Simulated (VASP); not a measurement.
# Zn3GeO (Pm-3m) in VASP: further runs

The runs below take Zn3GeO through single point, relaxation of cell and atoms, with PBE.

Program: VASP 6.6.1. These are calculated values, not measurements. Logs are shortened: lines on timing, memory, paths and dates and some standing lists are left out, and cuts for length are marked.

### Step 1. The cell of the first run

Symmetry: Pm-3m, No. 221, cubic system. Conventional cell: a = 4.281 Å, b = 4.281 Å, c = 4.281 Å, α = 90.00°, β = 90.00°, γ = 90.00°. Zn (site symmetry 4/mmm) has 2 O at 2.14 Å within 2.8 Å. Ge (site symmetry m-3m) has 12 Zn at 3.03 Å and 8 O at 3.71 Å within 4.0 Å. O (site symmetry m-3m) has 6 Zn at 2.14 Å within 2.8 Å.

The cell was generated, and may not be a known phase.

### Step 2. Single point, PBE

INCAR reads:

```
SYSTEM = Zn3GeO
PREC = Accurate
ENCUT = 520
EDIFF = 1E-6
ISMEAR = 0
SIGMA = 0.1
LREAL = .False.
LASPH = .True.
NELM = 60
ALGO = Normal
ISIF = 2
LWAVE = .False.
LCHARG = .False.
GGA = PE
NBANDS = 36
```

KPOINTS reads:

```
regular mesh
0
Gamma
  4 4 4
  0 0 0
```

POSCAR reads:

```
Zn3GeO
1.0
    4.2812873200      0.0000000000      0.0000000000
    0.0000000000      4.2812873200      0.0000000000
    0.0000000000      0.0000000000      4.2812873200
Zn Ge O
3 1 1
Direct
    0.5000000000      0.5000000000      0.0000000000
    0.5000000000      0.0000000000      0.5000000000
    0.0000000000      0.5000000000      0.5000000000
    0.0000000000      0.0000000000      0.0000000000
    0.5000000000      0.5000000000      0.5000000000
```

Potentials or basis: VASP PAW PBE potentials, release 64 (Zn, Ge_d, O).

Run with:

```sh
cat potpaw_PBE.64/Zn/POTCAR potpaw_PBE.64/Ge_d/POTCAR potpaw_PBE.64/O/POTCAR > POTCAR
mpirun -np 1 vasp_std > vasp.out
```

OUTCAR:

```text
SYSTEM = Zn3GeO
   PREC = Accurate
   ENCUT = 520
   EDIFF = 1E-6
   ISMEAR = 0
   LREAL = .False.
   LASPH = .True.
   NELM = 60
   ISIF = 2
   GGA = PE

 ion  position               nearest neighbor table
   1  0.500  0.500  0.000-   5 2.14   5 2.14   2 3.03   2 3.03   3 3.03   3 3.03   2 3.03   2 3.03
                             3 3.03   3 3.03
   2  0.500  0.000  0.500-   5 2.14   5 2.14   1 3.03   1 3.03   1 3.03   3 3.03   3 3.03   1 3.03
                             3 3.03   3 3.03
   3  0.000  0.500  0.500-   5 2.14   5 2.14   1 3.03   1 3.03   2 3.03   1 3.03   2 3.03   2 3.03
                             1 3.03   2 3.03
   4  0.000  0.000  0.000-
   5  0.500  0.500  0.500-   1 2.14   2 2.14   3 2.14   1 2.14   2 2.14   3 2.14

  LATTYP: Found a simple cubic cell.
 ALAT       =     4.2812873200

  Lattice vectors:

 A1 = (   4.2812873200,   0.0000000000,   0.0000000000)
 A2 = (   0.0000000000,   4.2812873200,   0.0000000000)
 A3 = (   0.0000000000,   0.0000000000,   4.2812873200)

Analysis of symmetry for initial positions (statically):
=====================================================================
 Subroutine PRICEL returns:
 Original cell was already a primitive cell.

 Routine SETGRP: Setting up the symmetry group for a
 simple cubic supercell.

 Subroutine GETGRP returns: Found 48 space group operations
 (whereof 48 operations were pure point group operations)
 out of a pool of 48 trial point group operations.

The static configuration has the point symmetry O_h .

Analysis of symmetry for dynamics (positions and initial velocities):
=====================================================================
 Subroutine PRICEL returns:
 Original cell was already a primitive cell.

 Routine SETGRP: Setting up the symmetry group for a
 simple cubic supercell.

 Subroutine GETGRP returns: Found 48 space group operations
 (whereof 48 operations were pure point group operations)
 out of a pool of 48 trial point group operations.

The dynamic configuration has the point symmetry O_h .

 Subroutine INISYM returns: Found 48 space group operations
 (whereof 48 operations are pure point group operations),
 and found     1 'primitive' translations

----------------------------------------------------------------------------------------

                                     Primitive cell

  volume of cell :      78.4735

  direct lattice vectors                    reciprocal lattice vectors
     4.281287320  0.000000000  0.000000000     0.233574606  0.000000000  0.000000000
     0.000000000  4.281287320  0.000000000     0.000000000  0.233574606  0.000000000
     0.000000000  0.000000000  4.281287320     0.000000000  0.000000000  0.233574606

  length of vectors
     4.281287320  4.281287320  4.281287320     0.233574606  0.233574606  0.233574606

  position of ions in fractional coordinates (direct lattice)
     0.500000000  0.500000000  0.000000000
     0.500000000  0.000000000  0.500000000
     0.000000000  0.500000000  0.500000000
     0.000000000  0.000000000  0.000000000
     0.500000000  0.500000000  0.500000000

  ion indices of the primitive-cell ions
   primitive index   ion index
                 1           1
                 2           2
                 3           3
                 4           4
                 5           5

----------------------------------------------------------------------------------------

 KPOINTS: regular mesh

Automatic generation of k-mesh.
 Grid dimensions read from file:
 generate k-points for:    4    4    4

 Generating k-lattice:

  Cartesian coordinates                     Fractional coordinates (reciprocal lattice)
     0.058393652  0.000000000  0.000000000     0.250000000  0.000000000  0.000000000
     0.000000000  0.058393652  0.000000000     0.000000000  0.250000000  0.000000000
     0.000000000  0.000000000  0.058393652     0.000000000  0.000000000  0.250000000

  Length of vectors
     0.058393652  0.058393652  0.058393652

  Shift w.r.t. Gamma in fractional coordinates (k-lattice)
     0.000000000  0.000000000  0.000000000

 Subroutine IBZKPT returns following result:
 ===========================================

 Found     10 irreducible k-points:

 Following reciprocal coordinates:
            Coordinates               Weight
  0.000000  0.000000  0.000000      1.000000
  0.250000  0.000000  0.000000      6.000000
  0.500000  0.000000  0.000000      3.000000
  0.250000  0.250000  0.000000     12.000000
  0.500000  0.250000  0.000000     12.000000
  0.500000  0.500000  0.000000      3.000000
  0.250000  0.250000  0.250000      8.000000
  0.500000  0.250000  0.250000     12.000000
  0.500000  0.500000  0.250000      6.000000
  0.500000  0.500000  0.500000      1.000000
   k-points           NKPTS =     10   k-points in BZ     NKDIM =     10   number of bands    NBANDS=     36
   number of dos      NEDOS =    301   number of ions     NIONS =      5
   total plane-waves  NPLWV =  32768
   dimension x,y,z NGX =    32 NGY =   32 NGZ =   32
   dimension x,y,z NGXF=    64 NGYF=   64 NGZF=   64
   ions per type =               3   1   1
   NGX,Y,Z   is equivalent  to a cutoff of  12.43, 12.43, 12.43 a.u.
   NGXF,Y,Z  is equivalent  to a cutoff of  24.85, 24.85, 24.85 a.u.
 SYSTEM =  Zn3GeO
   PREC   = accura    normal or accurate (medium, high low for compatibility)
   ISTART =      0    job   : 0-new  1-cont  2-samecut
   ICHARG =      2    charge: 1-file 2-atom 10-const
   ISPIN  =      1    spin polarized calculation?
   LNONCOLLINEAR =      F non collinear calculations
   LSORBIT =      F    spin-orbit coupling
   LASPH  =      T    aspherical Exc in radial PAW
   ENCUT  =  520.0 eV  38.22 Ry    6.18 a.u.   7.96  7.96  7.96*2*pi/ulx,y,z
   NELM   =     60;   NELMIN=  2; NELMDL= -5     # of ELM steps
   EDIFF  = 0.1E-05   stopping-criterion for ELM
   LREAL  =      F    real-space projection
   EDIFFG = 0.1E-04   stopping-criterion for IOM
   NSW    =      0    number of steps for IOM
   IBRION =     -1    ionic relax: 0-MD 1-quasi-New 2-CG
   NFREE  =      0    steps in history (QN), initial steepest desc. (CG)
   ISIF   =      2    stress and relaxation
   ISYM   =      2    0-nonsym 1-usesym 2-fastsym
   POTIM  = 0.5000    time-step for ionic-motion
   TEBEG  =    0.0;   TEEND  =   0.0 temperature during run
   PSTRESS=    0.0 pullay stress
   NELECT =      56.0000    total number of electrons
   NUPDOWN=      -1.0000    fix difference up-down
   EMIN   =  10.00;   EMAX   =-10.00  energy-range for DOS
   EFERMI =   0.00;   METHOD = LEGACY
   ISMEAR =     0;   SIGMA  =   0.10  broadening in eV -4-tet -1-fermi 0-gaus
   EFERMI_NEDOS =   21; number of points for ismear=-14 and -15
   IALGO  =     38    algorithm
   IMIX   =      4    mixing-type and parameters
     AMIX     =   0.40;   BMIX     =  1.00
     AMIX_MAG =   1.60;   BMIX_MAG =  1.00
  volume/ion in A,a.u.               =      15.69       105.91
  Fermi-wavevector in a.u.,A,eV,Ry     =   1.462951  2.764577 29.119540  2.140226
  Thomas-Fermi vector in A             =   2.579104
   LORBIT       =      0    0 simple, 1 ext, 2 COOP (PROOUT), +10 PAW based schemes
   GGA     = PE    functional components
   LHFCALC =     F    Hartree Fock is set to
   AEXX    =    0.0000 exact exchange contribution
   IVDW    =     0    specifies the selected vdW correction
   LEPSILON=     F    determine dielectric tensor
   LRPA    =     F    only Hartree local field effects (RPA)
 non-spin polarized calculation
 Gauss-broadening in eV      SIGMA  =   0.10
  energy-cutoff  :      520.00
  volume of cell :       78.47
 maximum number of plane-waves:      2176
 NGX is ok and might be reduce to    32

 number of electron      56.0000077 magnetization

 Free energy of the ion-electron system (eV)
  ---------------------------------------------------
  ext. energy  EPLUGINS =         0.00000000
  ---------------------------------------------------
  free energy    TOTEN  =       -13.04106496 eV

  energy without entropy =      -13.02231456  energy(sigma->0) =      -13.03168976

 E-fermi :   3.8098     XC(G=0): -11.0202

 val. band max:        3.7421475626   @ k =   0.2500   0.2500   0.0000
 cond. band min:       3.8269475959   @ k =   0.5000   0.2500   0.0000
 fundamental gap:      0.0848000333
 Fermi energy:         3.8097704385

 k-point     1 :       0.0000    0.0000    0.0000
  band No.  band energies     occupation
      1     -20.4481      2.00000
      2     -20.4481      2.00000
      3     -20.4481      2.00000
      4     -20.4472      2.00000
      5     -20.4472      2.00000
      6     -16.1807      2.00000
[... 28 lines left out ...]
     35      11.7406      0.00000
     36      11.7406      0.00000

 k-point     2 :       0.2500    0.0000    0.0000
  band No.  band energies     occupation
      1     -20.4483      2.00000
      2     -20.4483      2.00000
      3     -20.4480      2.00000
      4     -20.4471      2.00000
      5     -20.4458      2.00000
      6     -16.1263      2.00000
[... 28 lines left out ...]
     35      10.4797      0.00000
     36      11.2286      0.00000

 k-point     3 :       0.5000    0.0000    0.0000
  band No.  band energies     occupation
      1     -20.4486      2.00000
      2     -20.4486      2.00000
      3     -20.4480      2.00000
      4     -20.4470      2.00000
      5     -20.4444      2.00000
      6     -16.0706      2.00000
[... 28 lines left out ...]
     35      11.0646      0.00000
     36      11.0646      0.00000

 k-point     4 :       0.2500    0.2500    0.0000
  band No.  band energies     occupation
      1     -20.4488      2.00000
      2     -20.4483      2.00000
      3     -20.4483      2.00000
      4     -20.4464      2.00000
      5     -20.4450      2.00000
      6     -16.0729      2.00000
[... 28 lines left out ...]
     35       9.4026      0.00000
     36      10.0042      0.00000

 k-point     5 :       0.5000    0.2500    0.0000
  band No.  band energies     occupation
      1     -20.4493      2.00000
      2     -20.4486      2.00000
      3     -20.4482      2.00000
      4     -20.4461      2.00000
      5     -20.4438      2.00000
      6     -16.0180      2.00000
[... 28 lines left out ...]
     35       9.3973      0.00000
     36      11.2534      0.00000

 k-point     6 :       0.5000    0.5000    0.0000
  band No.  band energies     occupation
      1     -20.4500      2.00000
      2     -20.4486      2.00000
      3     -20.4486      2.00000
      4     -20.4456      2.00000
      5     -20.4428      2.00000
      6     -15.9638      2.00000
[... 28 lines left out ...]
     35      10.7234      0.00000
     36      12.6731      0.00000

 k-point     7 :       0.2500    0.2500    0.2500
  band No.  band energies     occupation
      1     -20.4488      2.00000
      2     -20.4487      2.00000
      3     -20.4487      2.00000
      4     -20.4450      2.00000
      5     -20.4450      2.00000
      6     -16.0202      2.00000
[... 28 lines left out ...]
     35      11.8443      0.00000
     36      12.0966      0.00000

 k-point     8 :       0.5000    0.2500    0.2500
  band No.  band energies     occupation
      1     -20.4493      2.00000
      2     -20.4492      2.00000
      3     -20.4487      2.00000
      4     -20.4449      2.00000
      5     -20.4436      2.00000
      6     -15.9659      2.00000
[... 28 lines left out ...]
     35      10.5166      0.00000
     36      11.5136      0.00000

 k-point     9 :       0.5000    0.5000    0.2500
  band No.  band energies     occupation
      1     -20.4499      2.00000
      2     -20.4491      2.00000
      3     -20.4491      2.00000
      4     -20.4442      2.00000
      5     -20.4428      2.00000
      6     -15.9126      2.00000
[... 28 lines left out ...]
     35      11.3150      0.00000
     36      13.4422      0.00000

 k-point    10 :       0.5000    0.5000    0.5000
  band No.  band energies     occupation
      1     -20.4498      2.00000
      2     -20.4498      2.00000
      3     -20.4498      2.00000
      4     -20.4429      2.00000
      5     -20.4429      2.00000
      6     -15.8601      2.00000
[... 28 lines left out ...]
     35      12.3488      0.00000
     36      14.6568      0.00000

------------------------ aborting loop because EDIFF is reached ----------------------------------------

  FORCE on cell =-STRESS in cart. coord.  units (eV):
  Direction    XX          YY          ZZ          XY          YZ          ZX
  --------------------------------------------------------------------------------------
  -------------------------------------------------------------------------------------
  Total       -1.1050153     -1.1050153     -1.1050153     -0.0000000     -0.0000000      0.0000000
  in kB      -22.5608654    -22.5608654    -22.5608654     -0.0000000     -0.0000000      0.0000000
  external PRESSURE =     -22.5608654 kB  Pullay stress =       0.0000000 kB

 VOLUME and BASIS-vectors are now :
 -----------------------------------------------------------------------------
  energy-cutoff  :      520.00
  volume of cell :       78.47
      direct lattice vectors                 reciprocal lattice vectors
     4.281287320  0.000000000  0.000000000     0.233574606  0.000000000  0.000000000
     0.000000000  4.281287320  0.000000000     0.000000000  0.233574606  0.000000000
     0.000000000  0.000000000  4.281287320     0.000000000  0.000000000  0.233574606

 POSITION                                       TOTAL-FORCE (eV/Angst)
 -----------------------------------------------------------------------------------
      2.14064      2.14064      0.00000         0.000000      0.000000      0.000000
      2.14064      0.00000      2.14064         0.000000      0.000000      0.000000
      0.00000      2.14064      2.14064         0.000000      0.000000      0.000000
      0.00000      0.00000      0.00000         0.000000      0.000000      0.000000
      2.14064      2.14064      2.14064         0.000000      0.000000      0.000000
 -----------------------------------------------------------------------------------
    total drift:                                0.000000     -0.000000     -0.000000

  FREE ENERGIE OF THE ION-ELECTRON SYSTEM (eV)
  ---------------------------------------------------
  free  energy   TOTEN  =       -13.0410649597 eV

  energy  without entropy=      -13.0223145619  energy(sigma->0) =      -13.03168976
```

It took 21 s on 1 thread of Intel Xeon 8259CL, shared host; peak memory 0.18 GiB.

What came out:

```yaml
Free_energy: -13.0411 eV
Pressure: -2.3 GPa
Band_gap_on_the_k_mesh: zero (bands 28 and 29 overlap by 0.71 eV)
```

Caveat: the k points lie up to 0.37 Å⁻¹ apart, too coarse for converged energies and pressures of a metal.

(Continued in part 2 of 2.)

The gap in the log of VASP goes by the Fermi energy; the results here count the filled bands.